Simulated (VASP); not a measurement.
# BaGaGeH (P3m1) in VASP: further runs

BaGaGeH is run at these levels: LDA; tasks: single point.

All numbers are computed with VASP 6.6.1; they aren't measurements. Logs are shortened: lines on timing, memory, paths and dates and some standing lists are left out, and cuts for length are marked.

**1. The cell of the first run**

The structure is trigonal, space group P3m1 (No. 156). The conventional cell has a = 4.157 Å, b = 4.157 Å, c = 5.532 Å, α = 90.00°, β = 90.00°, γ = 120.00°. Ba (site symmetry 3m) has 3 H at 2.49 Å within 3.3 Å. Ga (site symmetry 3m) has 1 H at 1.84 Å and 3 Ge at 2.47 Å within 2.5 Å. Ge (site symmetry 3m) has 3 Ga at 2.47 Å and 3 H at 3.41 Å and 3 Ba at 3.44 Å within 3.5 Å. H (site symmetry 3m) has 1 Ga at 1.84 Å and 3 Ba at 2.49 Å within 2.5 Å.

**2. Single point, LDA (strain -0.050 along x and y, +0.050 along z)**

File INCAR:

```
SYSTEM = BaGaGeH
PREC = Accurate ; ENCUT = 520
EDIFF = 1E-6 ; ISMEAR = 0
SIGMA = 0.03 ; LREAL = .False.
LASPH = .True. ; NELM = 100
ALGO = Normal ; ISIF = 2
LWAVE = .False. ; LCHARG = .False.
NBANDS = 27
```

File KPOINTS:

```
Automatic mesh
0
Gamma
  9 9 6
  0 0 0
```

File POSCAR:

```
BaGaGeH
1.0
    4.1570083703      0.0000000000      0.0000000000
   -2.0785041851      3.6000748524      0.0000000000
    0.0000000000      0.0000000000      5.5321350000
Ba Ga Ge H
1 1 1 1
Direct
    0.3333333333      0.6666666667      0.0000000000
    0.0000000000      0.0000000000      0.5506000000
    0.6666666667      0.3333333333      0.4463000000
    0.0000000000      0.0000000000      0.8830000000
```

Potentials or basis: VASP PAW LDA potentials, release 64 (Ba_sv, Ga_d, Ge_d, H).

Launch:

```sh
$ cat potpaw_LDA.64/Ba_sv/POTCAR potpaw_LDA.64/Ga_d/POTCAR potpaw_LDA.64/Ge_d/POTCAR potpaw_LDA.64/H/POTCAR > POTCAR
$ mpirun -np 1 vasp_std > vasp.out
```

OUTCAR:

```text
SYSTEM = BaGaGeH
   PREC = Accurate
   ENCUT = 520
   EDIFF = 1E-6
   ISMEAR = 0
   LREAL = .False.
   LASPH = .True.
   NELM = 100
   ISIF = 2

 ion  position               nearest neighbor table
   1  0.333  0.667  0.000-   4 2.49   4 2.49   4 2.49   3 3.44   3 3.44   3 3.44   2 3.46   2 3.46
                             2 3.46
   2  0.000  0.000  0.551-   4 1.84   3 2.47   3 2.47   3 2.47   1 3.46   1 3.46   1 3.46
   3  0.667  0.333  0.446-   2 2.47   2 2.47   2 2.47   1 3.44   1 3.44   1 3.44
   4  0.000  0.000  0.883-   2 1.84   1 2.49   1 2.49   1 2.49

  LATTYP: Found a hexagonal cell.
 ALAT       =     4.1570083703
 C/A-ratio  =     1.3307971760

  Lattice vectors:

 A1 = (   4.1570083703,   0.0000000000,   0.0000000000)
 A2 = (  -2.0785041851,   3.6000748524,   0.0000000000)
 A3 = (   0.0000000000,   0.0000000000,   5.5321350000)

Analysis of symmetry for initial positions (statically):
=====================================================================
 Subroutine PRICEL returns:
 Original cell was already a primitive cell.

 Routine SETGRP: Setting up the symmetry group for a
 hexagonal supercell.

 Subroutine GETGRP returns: Found  6 space group operations
 (whereof  6 operations were pure point group operations)
 out of a pool of 24 trial point group operations.

The static configuration has the point symmetry C_3v.

Analysis of symmetry for dynamics (positions and initial velocities):
=====================================================================
 Subroutine PRICEL returns:
 Original cell was already a primitive cell.

 Routine SETGRP: Setting up the symmetry group for a
 hexagonal supercell.

 Subroutine GETGRP returns: Found  6 space group operations
 (whereof  6 operations were pure point group operations)
 out of a pool of 24 trial point group operations.

The dynamic configuration has the point symmetry C_3v.

 Subroutine INISYM returns: Found  6 space group operations
 (whereof  6 operations are pure point group operations),
 and found     1 'primitive' translations

----------------------------------------------------------------------------------------

                                     Primitive cell

  volume of cell :      82.7914

  direct lattice vectors                    reciprocal lattice vectors
     4.157008370  0.000000000  0.000000000     0.240557610  0.138886001  0.000000000
    -2.078504185  3.600074852  0.000000000     0.000000000  0.277772002  0.000000000
     0.000000000  0.000000000  5.532135000     0.000000000  0.000000000  0.180762039

  length of vectors
     4.157008370  4.157008370  5.532135000     0.277772002  0.277772002  0.180762039

  position of ions in fractional coordinates (direct lattice)
     0.333333333  0.666666667  0.000000000
     0.000000000  0.000000000  0.550600000
     0.666666667  0.333333333  0.446300000
     0.000000000  0.000000000  0.883000000

  ion indices of the primitive-cell ions
   primitive index   ion index
                 1           1
                 2           2
                 3           3
                 4           4

----------------------------------------------------------------------------------------

 KPOINTS: Automatic mesh

Automatic generation of k-mesh.
 Grid dimensions read from file:
 generate k-points for:    9    9    6

 Generating k-lattice:

  Cartesian coordinates                     Fractional coordinates (reciprocal lattice)
     0.026728623  0.015431778  0.000000000     0.111111111  0.000000000  0.000000000
     0.000000000  0.030863556  0.000000000     0.000000000  0.111111111  0.000000000
     0.000000000  0.000000000  0.030127006     0.000000000  0.000000000  0.166666667

  Length of vectors
     0.030863556  0.030863556  0.030127006

  Shift w.r.t. Gamma in fractional coordinates (k-lattice)
     0.000000000  0.000000000  0.000000000

 Subroutine IBZKPT returns following result:
 ===========================================

 Found     62 irreducible k-points:

 Following reciprocal coordinates:
            Coordinates               Weight
  0.000000  0.000000  0.000000      1.000000
  0.111111  0.000000  0.000000      6.000000
  0.222222  0.000000  0.000000      6.000000
  0.333333  0.000000  0.000000      6.000000
  0.444444  0.000000  0.000000      6.000000
  0.111111  0.111111  0.000000      6.000000
[... 16 lines left out ...]
  0.222222  0.111111  0.166667     12.000000
 -0.111111  0.333333  0.166667     12.000000
 [... further k-points ...]
   k-points           NKPTS =     62   k-points in BZ     NKDIM =     62   number of bands    NBANDS=     27
   number of dos      NEDOS =    301   number of ions     NIONS =      4
   total plane-waves  NPLWV =  43008
   dimension x,y,z NGX =    32 NGY =   32 NGZ =   42
   dimension x,y,z NGXF=    64 NGYF=   64 NGZF=   84
   ions per type =               1   1   1   1
   NGX,Y,Z   is equivalent  to a cutoff of  12.80, 12.80, 12.62 a.u.
[... 63 lines left out ...]
 cond. band min:       4.3223515629   @ k =   0.4444   0.0000   0.1667
 fundamental gap:      0.3823366868
 Fermi energy:         4.0632001531

 k-point     1 :       0.0000    0.0000    0.0000
  band No.  band energies     occupation
      1     -23.9511      2.00000
      2     -20.1380      2.00000
      3     -20.1380      2.00000
      4     -20.0987      2.00000
      5     -20.0987      2.00000
      6     -20.0976      2.00000
[... 19 lines left out ...]
     26       8.0933      0.00000
     27       8.0983      0.00000

 k-point     2 :       0.1111    0.0000    0.0000
  band No.  band energies     occupation
      1     -23.9417      2.00000
      2     -20.1382      2.00000
      3     -20.1376      2.00000
      4     -20.0989      2.00000
      5     -20.0987      2.00000
      6     -20.0973      2.00000
[... 19 lines left out ...]
     26       8.5718      0.00000
     27       8.7516      0.00000

 k-point     3 :       0.2222    0.0000    0.0000
  band No.  band energies     occupation
      1     -23.9177      2.00000
      2     -20.1388      2.00000
      3     -20.1366      2.00000
      4     -20.0993      2.00000
      5     -20.0986      2.00000
      6     -20.0965      2.00000
[... 19 lines left out ...]
     26       9.4116      0.00000
     27      10.1710      0.00000

 k-point     4 :       0.3333    0.0000    0.0000
  band No.  band energies     occupation
      1     -23.8901      2.00000
      2     -20.1394      2.00000
      3     -20.1354      2.00000
      4     -20.0999      2.00000
      5     -20.0985      2.00000
      6     -20.0956      2.00000
[... 19 lines left out ...]
     26      10.5598      0.00000
     27      11.8409      0.00000

 k-point     5 :       0.4444    0.0000    0.0000
  band No.  band energies     occupation
      1     -23.8720      2.00000
      2     -20.1398      2.00000
      3     -20.1347      2.00000
      4     -20.1002      2.00000
      5     -20.0985      2.00000
      6     -20.0950      2.00000
[... 19 lines left out ...]
     26      11.0705      0.00000
     27      12.3466      0.00000

 k-point     6 :       0.1111    0.1111    0.0000
  band No.  band energies     occupation
      1     -23.9250      2.00000
      2     -20.1385      2.00000
      3     -20.1370      2.00000
      4     -20.0992      2.00000
      5     -20.0986      2.00000
      6     -20.0967      2.00000
[... 444 lines left out ...]
      1     -23.8717      2.00000
      2     -20.1398      2.00000
      3     -20.1347      2.00000
      4     -20.1001      2.00000
      5     -20.0985      2.00000
      6     -20.0950      2.00000
[... 19 lines left out ...]
     26      10.6225      0.00000
     27      11.2454      0.00000

 k-point    22 :       0.1111    0.1111    0.1667
  band No.  band energies     occupation
      1     -23.9246      2.00000
      2     -20.1385      2.00000
      3     -20.1370      2.00000
      4     -20.0991      2.00000
      5     -20.0987      2.00000
      6     -20.0967      2.00000
[... 19 lines left out ...]
     26       8.6187      0.00000
     27      10.2093      0.00000

 k-point    23 :       0.2222    0.1111    0.1667
  band No.  band energies     occupation
      1     -23.8988      2.00000
      2     -20.1390      2.00000
      3     -20.1361      2.00000
      4     -20.0995      2.00000
      5     -20.0986      2.00000
      6     -20.0959      2.00000
[... 19 lines left out ...]
     26       9.8000      0.00000
     27      11.3936      0.00000

 k-point    24 :      -0.1111    0.3333    0.1667
  band No.  band energies     occupation
      1     -23.8988      2.00000
      2     -20.1389      2.00000
      3     -20.1361      2.00000
      4     -20.0995      2.00000
      5     -20.0986      2.00000
      6     -20.0959      2.00000
[... 19 lines left out ...]
     26       9.4744      0.00000
     27      10.5954      0.00000

 [... further k-points ...]

------------------------ aborting loop because EDIFF is reached ----------------------------------------

  FORCE on cell =-STRESS in cart. coord.  units (eV):
  Direction    XX          YY          ZZ          XY          YZ          ZX
  --------------------------------------------------------------------------------------
  -------------------------------------------------------------------------------------
  Total        1.1669738      1.1669738     -2.6721575      0.0000000      0.0000000     -0.0000000
  in kB       22.5832532     22.5832532    -51.7115357      0.0000000      0.0000000     -0.0000000
  external PRESSURE =      -2.1816764 kB  Pullay stress =       0.0000000 kB

 VOLUME and BASIS-vectors are now :
 -----------------------------------------------------------------------------
  energy-cutoff  :      520.00
  volume of cell :       82.79
      direct lattice vectors                 reciprocal lattice vectors
     4.157008370  0.000000000  0.000000000     0.240557610  0.138886001  0.000000000
    -2.078504185  3.600074852  0.000000000     0.000000000  0.277772002  0.000000000
     0.000000000  0.000000000  5.532135000     0.000000000  0.000000000  0.180762039

 POSITION                                       TOTAL-FORCE (eV/Angst)
 -----------------------------------------------------------------------------------
     -0.00000      2.40005      0.00000        -0.000000      0.000000     -0.052580
      0.00000      0.00000      3.04599        -0.000000      0.000000      0.124332
      2.07850      1.20002      2.46899         0.000000     -0.000000      0.227222
      0.00000      0.00000      4.88488        -0.000000     -0.000000     -0.298974
 -----------------------------------------------------------------------------------
    total drift:                               -0.000001      0.000001      0.000182

  FREE ENERGIE OF THE ION-ELECTRON SYSTEM (eV)
  ---------------------------------------------------
  free  energy   TOTEN  =       -16.6313649384 eV

  energy  without entropy=      -16.6313649384  energy(sigma->0) =      -16.63136494
```

Run time: 68 s. Hardware: 1 thread of Intel Xeon Platinum 8488C (Sapphire Rapids), shared host; peak memory 0.29 GiB.

What came out:

| Quantity | Value |
| --- | --- |
| Free energy | -16.6314 eV |
| Pressure | -0.2 GPa |
| Largest force | 0.299 eV/Å |
| Band gap on the k mesh | 0.38 eV (least direct gap 0.54 eV) |

Forces on the atoms (eV/Å):
```
Ba   0.000  0.000 -0.053
Ga   0.000  0.000  0.124
Ge   0.000  0.000  0.227
H    0.000  0.000 -0.299
```

Levels at points of the mesh, in eV from the valence-band top:
```
           k point  band 16  band 17  band 18  band 19  band 20  band 21  band 22  band 23
(0.00, 0.00, 0.00)    -4.80    -1.95    -0.42    -0.42     0.83     3.09     3.09     3.79
(0.00, 0.00, 0.50)    -5.90    -0.74     0.00     0.00     0.54     1.75     1.75     2.14
```

Caveat: the cell differs from its parent crystal (strain -0.050 along x and y, +0.050 along z); spin-orbit coupling is left out, which moves the levels of the heavy elements; an odd mesh through Γ misses points on the zone boundary, where band edges can lie.

**3. Single point, LDA (strain -0.050 along x and y, -0.050 along z)**

File INCAR:

```
PREC = Accurate
ENCUT = 520
EDIFF = 1E-7
ISMEAR = 0
SIGMA = 0.03
LREAL = False
LASPH = True
NELM = 100
ALGO = Normal
ISIF = 2
LWAVE = False
LCHARG = True
LELF = True
LVHAR = True
NBANDS = 27
```

File KPOINTS:

```
Automatic mesh
0
Gamma
  9 9 6
```

POSCAR: that of step 2 with these lines changed.

```diff
@@ -4,3 +4,3 @@
    -2.0785041851      3.6000748524      0.0000000000
-    0.0000000000      0.0000000000      5.5321350000
+    0.0000000000      0.0000000000      5.0052650000
 Ba Ga Ge H
```

Potentials or basis: VASP PAW LDA potentials, release 64 (Ba_sv, Ga_d, Ge_d, H).

Launch:

```sh
$ cat potpaw_LDA.64/Ba_sv/POTCAR potpaw_LDA.64/Ga_d/POTCAR potpaw_LDA.64/Ge_d/POTCAR potpaw_LDA.64/H/POTCAR > POTCAR
$ mpirun -np 1 vasp_std > vasp.out
```

Wall time 68 s (1 thread of Intel Xeon Platinum 8488C (Sapphire Rapids), shared host); peak memory 0.27 GiB.

The run converged. Its results:

```
Free energy            : -16.6905 eV
Pressure               : 4.9 GPa
Largest force          : 0.397 eV/Å
Band gap on the k mesh : 0.51 eV (least direct gap 0.68 eV)
```

Forces on the atoms (eV/Å):
```
Ba   0.000  0.000  0.049
Ga   0.000  0.000 -0.397
Ge   0.000  0.000  0.104
H    0.000  0.000  0.244
```

Stress tensor (GPa, compression positive):
```
5.54 0.00 0.00
0.00 5.54 0.00
0.00 0.00 3.64
```

Levels at points of the mesh, in eV from the valence-band top:
```csv
k point,band 15,band 16,band 17,band 18,band 19,band 20,band 21,band 22,band 23,band 24
"(0.00, 0.00, 0.00)",-10.54,-4.62,-1.25,-0.68,-0.68,0.82,3.70,3.70,4.37,4.37
"(0.00, 0.00, 0.50)",-9.16,-5.97,-0.07,-0.07,0.00,0.68,1.69,1.69,2.64,2.64
```

Caveat: the cell differs from its parent crystal (strain -0.050 along x and y, -0.050 along z); the cell stands under pressure; spin-orbit coupling is left out, which moves the levels of the heavy elements; an odd mesh through Γ misses points on the zone boundary, where band edges can lie.

**4. Single point, LDA (strain +0.050 along x and y, -0.050 along z)**

File INCAR:

```
SYSTEM = BaGaGeH
  ALGO = Normal
  EDIFF = 1E-6
  ENCUT = 520
  GGA = CA
  ISIF = 2
  ISMEAR = 0
  LASPH = .TRUE.
  LCHARG = .FALSE.
  LREAL = .FALSE.
  LWAVE = .FALSE.
  NBANDS = 27
  NELM = 100
  PREC = Accurate
  SIGMA = 0.03
```

File KPOINTS:

```
k-points
0
G
  9 9 6
  0 0 0
```

POSCAR: that of step 3 with these lines changed.

```diff
@@ -2,4 +2,4 @@
 1.0
-    4.1570083703      0.0000000000      0.0000000000
-   -2.0785041851      3.6000748524      0.0000000000
+    4.5945881987      0.0000000000      0.0000000000
+   -2.2972940993      3.9790301000      0.0000000000
     0.0000000000      0.0000000000      5.0052650000
```

Launch:

```sh
$ cat potpaw_LDA.64/Ba_sv/POTCAR potpaw_LDA.64/Ga_d/POTCAR potpaw_LDA.64/Ge_d/POTCAR potpaw_LDA.64/H/POTCAR > POTCAR
$ mpirun -np 1 vasp_std > vasp.out
```

Wall time 86 s (1 thread of Intel Xeon Platinum 8488C (Sapphire Rapids), shared host); peak memory 0.31 GiB.

Results (log left out):

```
Free energy            : -16.4278 eV
Pressure               : -5.8 GPa
Largest force          : 0.363 eV/Å
Band gap on the k mesh : 0.03 eV (least direct gap 0.41 eV)
```

Forces on the atoms (eV/Å):
```
Ba   0.000  0.000  0.080
Ga   0.000  0.000 -0.313
Ge   0.000  0.000 -0.130
H    0.000  0.000  0.363
```

Stress tensor (GPa, compression positive):
```
-7.98  0.00  0.00
 0.00 -7.98  0.00
 0.00  0.00 -1.52
```

Levels at points of the mesh, in eV from the valence-band top:
| k point | band 15 | band 16 | band 17 | band 18 | band 19 | band 20 | band 21 | band 22 | band 23 | band 24 |
| --- | --- | --- | --- | --- | --- | --- | --- | --- | --- | --- |
| (0.00, 0.00, 0.00) | -9.44 | -4.62 | -0.95 | -0.78 | -0.78 | 0.03 | 3.13 | 3.13 | 3.61 | 4.02 |
| (0.00, 0.00, 0.50) | -8.65 | -5.58 | -0.95 | -0.22 | -0.22 | 0.29 | 1.35 | 1.35 | 2.46 | 2.46 |

Caveat: the cell differs from its parent crystal (strain +0.050 along x and y, -0.050 along z); the cell stands under tension; spin-orbit coupling is left out, which moves the levels of the heavy elements; an odd mesh through Γ misses points on the zone boundary, where band edges can lie.

**5. Single point, LDA (strain +0.000 along x and y, +0.050 along z)**

File INCAR:

```
SYSTEM = BaGaGeH
PREC = Accurate
ENCUT = 520
EDIFF = 1E-7
ISMEAR = 0
SIGMA = 0.03
LREAL = .False.
LASPH = .True.
NELM = 100
ALGO = Normal
ISIF = 2
LWAVE = .False.
LCHARG = .False.
NBANDS = 27
```

File KPOINTS:

```
Automatic mesh
0
Gamma
  9 9 6
  0 0 0
```

File POSCAR:

```
BaGaGeH
1.0
    4.3757982845      0.0000000000      0.0000000000
   -2.1878991422      3.7895524762      0.0000000000
    0.0000000000      0.0000000000      5.5321350000
Ba Ga Ge H
1 1 1 1
Direct
    0.3333333333      0.6666666667      0.0000000000
    0.0000000000      0.0000000000      0.5506000000
    0.6666666667      0.3333333333      0.4463000000
    0.0000000000      0.0000000000      0.8830000000
```

Launch:

```sh
$ cat potpaw_LDA.64/Ba_sv/POTCAR potpaw_LDA.64/Ga_d/POTCAR potpaw_LDA.64/Ge_d/POTCAR potpaw_LDA.64/H/POTCAR > POTCAR
$ mpirun -np 1 vasp_std > vasp.out
```

It took 95 s on 1 thread of Intel Xeon Platinum 8488C (Sapphire Rapids), shared host; peak memory 0.31 GiB.

It converged, with:

```yaml
Free_energy: -16.5504 eV
Pressure: -5.1 GPa
Largest_force: 0.251 eV/Å
Band_gap_on_the_k_mesh: zero (filled and empty bands touch)
```

Forces on the atoms (eV/Å):
```
Ba   0.000  0.000 -0.063
Ga   0.000  0.000  0.180
Ge   0.000  0.000  0.135
H    0.000  0.000 -0.251
```

Stress tensor (GPa, compression positive):
```
-4.54  0.00  0.00
 0.00 -4.54  0.00
 0.00  0.00 -6.28
```

Levels at points of the mesh, in eV from the Fermi level:
```csv
k point,band 17,band 18,band 19,band 20,band 21,band 22
"(0.00, 0.00, 0.00)",-1.57,-0.39,-0.39,0.32,3.18,3.18
"(0.00, 0.00, 0.50)",-0.33,-0.09,0.00,0.00,1.78,1.78
```

Caveat: the cell differs from its parent crystal (strain +0.000 along x and y, +0.050 along z); the cell stands under tension; spin-orbit coupling is left out, which moves the levels of the heavy elements.

**6. Summary**

| cell | gap on the mesh (eV) | pressure (GPa) | largest force (eV/Å) |
| --- | --- | --- | --- |
| a = 4.157, b = 4.157, c = 5.532 Å, angles 90.0, 90.0, 120.0°, 4 atoms | 0.38 | -0.2 | 0.30 |
| a = 4.157, b = 4.157, c = 5.005 Å, angles 90.0, 90.0, 120.0°, 4 atoms | 0.51 | 4.9 | 0.40 |
| a = 4.595, b = 4.595, c = 5.005 Å, angles 90.0, 90.0, 120.0°, 4 atoms | 0.03 | -5.8 | 0.36 |
| a = 4.376, b = 4.376, c = 5.532 Å, angles 90.0, 90.0, 120.0°, 4 atoms | none | -5.1 | 0.25 |

Alike in all rows: task single point; level LDA; potentials or basis VASP PAW LDA potentials, release 64 (Ba_sv, Ga_d, Ge_d, H); no spin polarisation; k mesh 9 × 9 × 6; cutoff (eV) 520; smearing gaussian 0.03 eV.

Caveats: spin-orbit coupling is left out, which moves the levels of the heavy elements; an odd mesh through Γ misses points on the zone boundary, where band edges can lie (at least some runs); the cell stands under tension (at least some runs); the cell stands under pressure (at least some runs).

Absolute energies hang on the potentials; compare differences alone.
